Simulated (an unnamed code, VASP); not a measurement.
**SiSn3O8: VASP beside the unnamed code**

```
Sn Si O
1.0
     3.26465   -3.25713    0.00000
     3.26465    3.25713    0.00000
     0.00000    0.00000    6.15455
Sn Si O
3 1 8
Direct
  0.50000 0.50000 0.23904
  0.50000 0.50000 0.76096
  0.00000 0.00000 0.50000
  0.00000 0.00000 0.00000
  0.18366 0.18366 0.22234
  0.81634 0.81634 0.22234
  0.71851 0.28149 0.00000
  0.28149 0.71851 0.00000
  0.18366 0.18366 0.77766
  0.81634 0.81634 0.77766
  0.69232 0.30768 0.50000
  0.30768 0.69232 0.50000
```

Alike in both runs: task single point; functional PBE; k mesh 6 × 6 × 4; occupations fermi-dirac, width 0.02 eV; no spin polarisation.

|  | VASP | unnamed code |
| --- | --- | --- |
| version | VASP 6.6.1 | unnamed code |
| potentials or method | VASP PAW PBE potentials, release 64 (Sn_d, Si, O) | plane waves, PAW |
| plane-wave cutoff (eV) | 520 | 420 |
| valence electrons in the cell | 94 | 94 |

|  | VASP | unnamed code | unnamed code less VASP |
| --- | --- | --- | --- |
| gap on the k mesh at the Fermi level (eV) | 1.42 | 1.43 | +0.011 |
| pressure (GPa) | 8.8 | 8.2 | -0.60 |
| rms of the force components (eV/Å) | 0.060 | 0.043 | -0.0165 |

The functional is the same, so the differences come from potentials, cutoffs and numerics.

Run times:

- unnamed code: 37 s of wall time on 1 NVIDIA H100 GPU, with 2 threads of an AMD EPYC 7R13 (Zen 3).

Each time is that of a single run on a shared host, so it is rough. A time includes anything else that the run computed. The unnamed code was a development build.
